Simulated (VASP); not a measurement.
# SrO in VASP: notebook, part 2 of 2

VASP 6.6.1. Earlier steps stand in the parts before.

### Step 4. Single point, PBE

This run uses another cell than the first one.

Contents of INCAR:

```
ALGO = Normal
DIPOL = 0.5 0.5 0.500
EDIFF = 1E-6
ENCUT = 520
GGA = PE
GGA_COMPAT = False
IDIPOL = 3
ISIF = 2
ISMEAR = -1
LASPH = True
LCHARG = False
LDIPOL = True
LREAL = False
LWAVE = False
NBANDS = 24
NELM = 120
NELMDL = -8
PREC = Accurate
SIGMA = 0.1
```

Contents of KPOINTS:

```
k-points
0
Gamma
  4 4 1
```

Contents of POSCAR:

```
SrO
1.0
    3.6292962651      0.0000000000      0.0000000000
    1.8146481326      3.1430627635      0.0000000000
    0.0000000000      0.0000000000     20.4449619875
Sr O
2 2
Direct
    0.6666666667      0.6666666667      0.4637648141
    1.0000000000      0.0000000000      0.6087055576
    0.0000000000      0.0000000000      0.3912944424
    0.3333333333      0.3333333333      0.5362351859
```

Potentials or basis: VASP PAW PBE potentials, release 64 (Sr_sv, O).

Command:

```bash
$ cat potpaw_PBE.64/Sr_sv/POTCAR potpaw_PBE.64/O/POTCAR > POTCAR
$ mpirun -np 1 vasp_std > vasp.out
```

OUTCAR:

```text
EDIFF = 1E-6
   ENCUT = 520
   GGA = PE
   ISIF = 2
   ISMEAR = -1
   LASPH = True
   LREAL = False
   NELM = 120
   NELMDL = -8
   PREC = Accurate

 ion  position               nearest neighbor table
   1  0.667  0.667  0.464-   3 2.57   3 2.57   3 2.57   4 2.57   4 2.57   4 2.57   2 3.63   2 3.63
                             2 3.63
   2  0.000  0.000  0.609-   4 2.57   4 2.57   4 2.57   1 3.63   1 3.63   1 3.63
   3  0.000  0.000  0.391-   1 2.57   1 2.57   1 2.57
   4  0.333  0.333  0.536-   2 2.57   2 2.57   2 2.57   1 2.57   1 2.57   1 2.57

  LATTYP: Found a hexagonal cell.
 ALAT       =     3.6292962652
 C/A-ratio  =     5.6333130430

  Lattice vectors:

 A1 = (  -1.8146481326,  -3.1430627635,   0.0000000000)
 A2 = (   3.6292962651,   0.0000000000,   0.0000000000)
 A3 = (   0.0000000000,   0.0000000000,  20.4449619875)

Analysis of symmetry for initial positions (statically):
=====================================================================
 Subroutine PRICEL returns:
 Original cell was already a primitive cell.

 Routine SETGRP: Setting up the symmetry group for a
 hexagonal supercell.

 Subroutine GETGRP returns: Found  6 space group operations
 (whereof  6 operations were pure point group operations)
 out of a pool of 24 trial point group operations.

The static configuration has the point symmetry C_3v.

Analysis of symmetry for dynamics (positions and initial velocities):
=====================================================================
 Subroutine PRICEL returns:
 Original cell was already a primitive cell.

 Routine SETGRP: Setting up the symmetry group for a
 hexagonal supercell.

 Subroutine GETGRP returns: Found  6 space group operations
 (whereof  6 operations were pure point group operations)
 out of a pool of 24 trial point group operations.

The dynamic configuration has the point symmetry C_3v.

 Subroutine INISYM returns: Found  6 space group operations
 (whereof  6 operations are pure point group operations),
 and found     1 'primitive' translations

[... 102 lines left out ...]
   GGA     = PE    functional components
   LHFCALC =     F    Hartree Fock is set to
   AEXX    =    0.0000 exact exchange contribution
   IVDW    =     0    specifies the selected vdW correction
   LEPSILON=     F    determine dielectric tensor
   LRPA    =     F    only Hartree local field effects (RPA)
 non-spin polarized calculation
  energy-cutoff  :      520.00
  volume of cell :      233.22
 maximum number of plane-waves:      6306
 NGX is ok and might be reduce to    28

 number of electron      31.9999999 magnetization

 dipolmoment           0.000000      0.000000     -0.321149 electrons x Angstroem

 Free energy of the ion-electron system (eV)
  ---------------------------------------------------
  ext. energy  EPLUGINS =         0.00000000
  ---------------------------------------------------
  free energy    TOTEN  =       -19.13590458 eV

  energy without entropy =      -18.92323447  energy(sigma->0) =      -19.02956952

 E-fermi :  -3.4252     XC(G=0):  -3.9305

 val. band max:       -3.4658024689   @ k =   0.0000   0.0000   0.0000
 cond. band min:      -2.6275047717   @ k =   0.5000   0.0000   0.0000
 fundamental gap:      0.8382976971
 Fermi energy:        -3.4252116408

 k-point     1 :       0.0000    0.0000    0.0000
  band No.  band energies     occupation
      1     -39.4868      2.00000
      2     -36.6850      2.00000
      3     -22.2871      2.00000
      4     -21.2111      2.00000
      5     -21.2111      2.00000
      6     -20.4470      2.00000
[... 97 lines left out ...]
     23       2.7860      0.00000
     24       3.1245      0.00000

------------------------ aborting loop because EDIFF is reached ----------------------------------------

 vacuum level on the upper side and lower side of the slab       (xc-potential included)        -2.609         2.346

  FORCE on cell =-STRESS in cart. coord.  units (eV):
  Direction    XX          YY          ZZ          XY          YZ          ZX
  --------------------------------------------------------------------------------------
  -------------------------------------------------------------------------------------
  Total        2.3740551      2.3740551     -2.1364122      0.0000000     -0.0000000      0.0000000
  in kB       16.3094602     16.3094602    -14.6768837      0.0000000     -0.0000000      0.0000000
  external PRESSURE =       5.9806789 kB  Pullay stress =       0.0000000 kB

 VOLUME and BASIS-vectors are now :
 -----------------------------------------------------------------------------
  energy-cutoff  :      520.00
  volume of cell :      233.22
      direct lattice vectors                 reciprocal lattice vectors
     3.629296265  0.000000000  0.000000000     0.275535511 -0.159080501  0.000000000
     1.814648133  3.143062764  0.000000000     0.000000000  0.318161003  0.000000000
     0.000000000  0.000000000 20.444961988     0.000000000  0.000000000  0.048911805

 POSITION                                       TOTAL-FORCE (eV/Angst)
 -----------------------------------------------------------------------------------
      3.62930      2.09538      9.48165         0.000000      0.000000     -3.432438
      0.00000      0.00000     12.44496         0.000000     -0.000000     -0.590691
      0.00000      0.00000      8.00000         0.000000     -0.000000      2.139109
      1.81465      1.04769     10.96331        -0.000000     -0.000000      1.884020
 -----------------------------------------------------------------------------------
    total drift:                               -0.000000     -0.000000     -0.000579

  FREE ENERGIE OF THE ION-ELECTRON SYSTEM (eV)
  ---------------------------------------------------
  free  energy   TOTEN  =       -19.1359045803 eV

  energy  without entropy=      -18.9232344665  energy(sigma->0) =      -19.02956952

 vacuum level on the upper side and lower side of the slab         0.292         5.424
```

It took 70 s on 1 thread of Intel Xeon 8481C, shared host; peak memory 0.34 GiB.

What came out:

```yaml
Free_energy: -19.1359 eV
Largest_force: 3.432 eV/Å
Band_gap_on_the_k_mesh: zero (bands 16 and 17 overlap by 0.03 eV)
```

Forces in eV/Å, atoms in the order of the input:
```
Sr   0.000  0.000 -3.432
Sr   0.000  0.000 -0.591
O    0.000  0.000  2.139
O    0.000  0.000  1.884
```

Levels at points of the mesh, in eV from the Fermi level:
```tsv
k point	band 14	band 15	band 16	band 17	band 18	band 19
(0.00, 0.00, 0.00)	-1.17	-0.37	-0.04	-0.04	1.57	3.52
(0.50, 0.00, 0.00)	-0.68	-0.24	-0.09	0.80	1.16	2.88
```

Caveat: the k points lie up to 0.50 Å⁻¹ apart.

### Step 5. Overview

```tsv
cell	gap on the mesh (eV)	largest force (eV/Å)
a = 3.629, b = 3.629, c = 14.445 Å, angles 90.0, 90.0, 60.0°, 4 atoms	none	3.43
a = 3.629, b = 3.629, c = 12.445 Å, angles 90.0, 90.0, 60.0°, 4 atoms	none	3.42
a = 3.629, b = 3.629, c = 20.445 Å, angles 90.0, 90.0, 60.0°, 4 atoms	none	3.43
```

Alike in all rows: task single point; level PBE; potentials or basis VASP PAW PBE potentials, release 64 (Sr_sv, O); no spin polarisation; k mesh 4 × 4 × 1; cutoff (eV) 520; smearing fermi-dirac 0.1 eV.

Caveats: all runs use coarse meshes.

Total energies depend on the potentials used, so only differences within one code and one set of settings carry meaning.

The gap in the log of VASP goes by the Fermi energy; the results here count the filled bands.